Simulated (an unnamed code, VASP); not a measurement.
**One calculation of NbP, two programs**

INCAR

```
PREC     = Accurate       # precision mode
ENCUT    = 520            # plane-wave cutoff, eV
EDIFF    = 1E-7           # SCF threshold, eV
ISMEAR   = 0              # smearing method
SIGMA    = 0.1            # smearing width, eV
LREAL    = F              # projectors in reciprocal space
LASPH    = T              # aspherical terms in the spheres
NELM     = 80             # most SCF steps
ALGO     = Fast           # electronic algorithm
ISIF     = 2              # what is computed and relaxed
LWAVE    = F              # write WAVECAR
LCHARG   = F              # write CHGCAR
LDIPOL   = T            
IDIPOL   = 3            
DIPOL    = 0.5 0.5 0.500
GGA      = PE             # functional
NBANDS   = 56             # bands
```

Contents of KPOINTS:

```
Automatic mesh
0
Gamma
  10 10 1
```

Contents of POSCAR:

```
NbP
1.0
    3.5095676707      0.0000000000      0.0000000000
    0.0000000000      3.5095676707      0.0000000000
    0.0000000000      0.0000000000     25.4271585952
Nb P
5 5
Direct
    0.5000000000      0.0000000000      0.2949602085
    0.5000000000      0.5000000000      0.3974801042
    0.0000000000      0.5000000000      0.5000000000
    0.0000000000      0.0000000000      0.6025198958
    0.5000000000      0.0000000000      0.7050397915
    0.0000000000      0.5000000000      0.2949602085
    0.0000000000      0.0000000000      0.3974801042
    0.5000000000      0.0000000000      0.5000000000
    0.5000000000      0.5000000000      0.6025198958
    0.0000000000      0.5000000000      0.7050397915
```

Input for the unnamed code:

```yaml
crystal:
  lattice:
    - [3.5095676707, 0.0, 0.0]
    - [0.0, 3.5095676707, 0.0]
    - [0.0, 0.0, 25.4271585952]
  atoms:
    - { symbol: Nb, position: [0.5, 0.0, 0.2949602085] }
    - { symbol: P, position: [0.0, 0.5, 0.2949602085] }
    - { symbol: Nb, position: [0.5, 0.5, 0.3974801042] }
    - { symbol: P, position: [0.0, 0.0, 0.3974801042] }
    - { symbol: Nb, position: [0.0, 0.5, 0.5] }
    - { symbol: P, position: [0.5, 0.0, 0.5] }
    - { symbol: Nb, position: [0.0, 0.0, 0.6025198958] }
    - { symbol: P, position: [0.5, 0.5, 0.6025198958] }
    - { symbol: Nb, position: [0.5, 0.0, 0.7050397915] }
    - { symbol: P, position: [0.0, 0.5, 0.7050397915] }
basis:
  ecutwfc: 420
kpoints:
  mp_grid: { grid: [10, 10, 1] }
hamiltonian:
  xc: pbe
scf:
  occupations: { method: gaussian, width: 0.1 }
output:
  forces: true
  stress: true
  eigenvalues: true
  write_density: true
  write_potential: true
  elf: true
  volumetric_format: npy
efield:
  axis: 3
  dipole_correction: true
  ramp_width: 0.04
```

Alike in both runs: task single point; functional PBE; k mesh 10 × 10 × 1; occupations gaussian, width 0.1 eV; no spin polarisation.

|  | VASP | unnamed code |
| --- | --- | --- |
| version | VASP 6.6.1 | unnamed code |
| potentials or method | VASP PAW PBE potentials, release 64 (Nb_sv, P) | scalar-relativistic, plane waves, PAW |
| plane-wave cutoff (eV) | 520 | 420 |
| valence electrons in the cell | 90 | 90 |

The unnamed code gave:

| Item | Value |
| --- | --- |
| gap on the k mesh at the Fermi level (eV) | none |
| rms of the force components (eV/Å) | 0.153 |

**Question.** Estimate VASP's values.

**Answer.** gap on the k mesh at the Fermi level (eV): none; rms of the force components (eV/Å): 0.155.

A gap of «none» marks a metal or a gap that the smearing closes. The unnamed code's warnings: xc potential rough in thin density.

Time and hardware:

- unnamed code: 39 s of wall time on 1 thread (processor not recorded), started by `dft run input.yaml --threads 1 --pin off --max-ram 3072MiB --backend cpu --events-out ev --progress --plain --runs-dir out`.

Each time is that of a single run on a host shared with other jobs, which can slow it. A run may also have computed things that aren't shown. The unnamed code was a development build. These times show the scale of the cost.
